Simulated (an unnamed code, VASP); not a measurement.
**One calculation of MoS2, two programs**

```xyz
6
Lattice="3.2107 0.0000 0.0000 -1.6054 2.7805 0.0000 0.0000 0.0000 12.4862" Properties=species:S:1:pos:R:3 pbc="T T T"
Mo    1.6054    0.9268    9.3646
Mo    0.0000    1.8537    3.1215
S     1.6054    0.9268    4.7073
S     0.0000    1.8537   10.9504
S     1.6054    0.9268    1.5358
S     0.0000    1.8537    7.7789
```

Alike in both runs: task single point; functional PBE; k mesh 10 × 10 × 3; occupations fermi-dirac, width 0.05 eV; no spin polarisation.

```csv
,VASP,unnamed code
version,VASP 6.6.1,unnamed code
potentials or method,"VASP PAW PBE potentials, release 64 (Mo_sv, S)",unnamed-code PAW
plane-wave cutoff (eV),520,420
valence electrons in the cell,52,52
```

The unnamed code gave:

| Item | Value |
| --- | --- |
| gap on the k mesh at the Fermi level (eV) | 0.96 |
| least direct gap on the mesh (eV) | 1.77 |
| pressure (GPa) | -3.5 |
| traceless stress, the component that is largest in VASP (GPa) | -0.15 |
| rms of the force components (eV/Å) | 0.307 |

Estimate VASP's values.

gap on the k mesh at the Fermi level (eV): 0.97; least direct gap on the mesh (eV): 1.78; pressure (GPa): -3.6; traceless stress, the component that is largest in VASP (GPa): -0.18; rms of the force components (eV/Å): 0.312.

Atom by atom the forces differ by 0.005 eV/Å (rms over components). The functional is the same, so the differences come from potentials, cutoffs and numerics.

Noted on the unnamed code's run: odd divisions of the mesh miss points on the zone boundary, where band edges often lie, so the gap on the mesh can be too wide.

How long it took:

|  | VASP | unnamed code |
| --- | --- | --- |
| wall time | not given | 3.6 s |
| run on | 1 core | 2 threads |
| processor | AMD EPYC 9R45 (Zen 5) | Arm Neoverse V1 |
| launch command | `mpirun -np 1 vasp_std > vasp.out` | `dft run input.yaml --threads 2 --pin off --max-ram 5120MiB --backend cpu --events-out ev --progress --plain --runs-dir out` |

Each run was timed once on a shared host, so it is rough. A time includes anything else that the run computed. The unnamed code was a development build. These times show the scale of the cost.
